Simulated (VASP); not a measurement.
Ga15CuHN16 (a cell with a defect), 33 atoms in the cell. The cell holds a defect, 33 atoms: a = 6.437 Å, b = 6.437 Å, c = 10.487 Å, α = 90.00°, β = 90.00°, γ = 120.00°. 

* Program: VASP 6.6.1
* Task: single point
* Functional: PBE
* Potentials or basis: VASP PAW PBE potentials, release 64 (Ga_d, N, Cu, H)
* Cutoff: 520 eV
* k mesh: 1 × 1 × 1, shifted
* Occupations: gaussian, width 0.01 eV
* Spin: no spin polarisation
* Dipole correction: no
* Charge: -1
* Further INCAR settings: LREAL = Auto; ALGO = Normal; EDIFF = 1e-06; NBANDS = 166; ISYM = -1; NELECT = 288.0

Potentials or basis: VASP PAW PBE potentials, release 64 (Ga_d, N, Cu, H).

Launch:

```sh
$ cat potpaw_PBE.64/Ga_d/POTCAR potpaw_PBE.64/N/POTCAR potpaw_PBE.64/Cu/POTCAR potpaw_PBE.64/H/POTCAR > POTCAR
$ mpirun -np 1 vasp_std > vasp.out
```

Hardware: 1 thread of Intel Xeon 8259CL, on a shared host.

How long does it take, and how much memory?

It took 7.1 min on 1 thread of Intel Xeon 8259CL, on a shared host, peak memory 0.46 GiB. Counts: scf iterations 20, k points 1.
